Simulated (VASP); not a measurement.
Runs of VASP 6.6.1 on Ho. The structure is that of space group Im-3m (No. 229), or close to it. The cells are those of the table. 

```csv
task,cell,gap on the mesh (eV),pressure (GPa),moment (μB)
electric field gradients,"a = 3.553 Å, angles 109.5°, 1 atom",none,(a),3.68
single point,"a = 3.553 Å, angles 109.5°, 1 atom",none,(b),3.68
single point,"a = 3.623 Å, angles 109.5°, 1 atom",none,-1.3,3.69
electric field gradients,"a = 3.481 Å, angles 109.5°, 1 atom",none,1.6,3.67
```

Alike in all rows: level PBE; potentials or basis VASP PAW PBE potentials, release 64 (Ho); spin collinear, ferromagnetic start; k mesh 12 × 12 × 12; cutoff (eV) 520; smearing fermi-dirac 0.08 eV.

Fill in the values left out.

(a) 0.0; (b) 0.1.

Caveats: the magnetic or orbital state may not be the lowest; spin-orbit coupling is left out, which moves the levels of the heavy elements.

A k mesh can miss the band edges, and the runs leave out spin-orbit coupling on Ho.

A gap of «none» marks levels without a gap at the run's occupations.

Time and hardware: 4 timed runs behind this took 5.9 to 8 min of wall time each, on one MPI rank of AMD EPYC 7R13. Launch command: `mpirun -np 1 vasp_std > vasp.out`. The hosts were shared with other jobs.
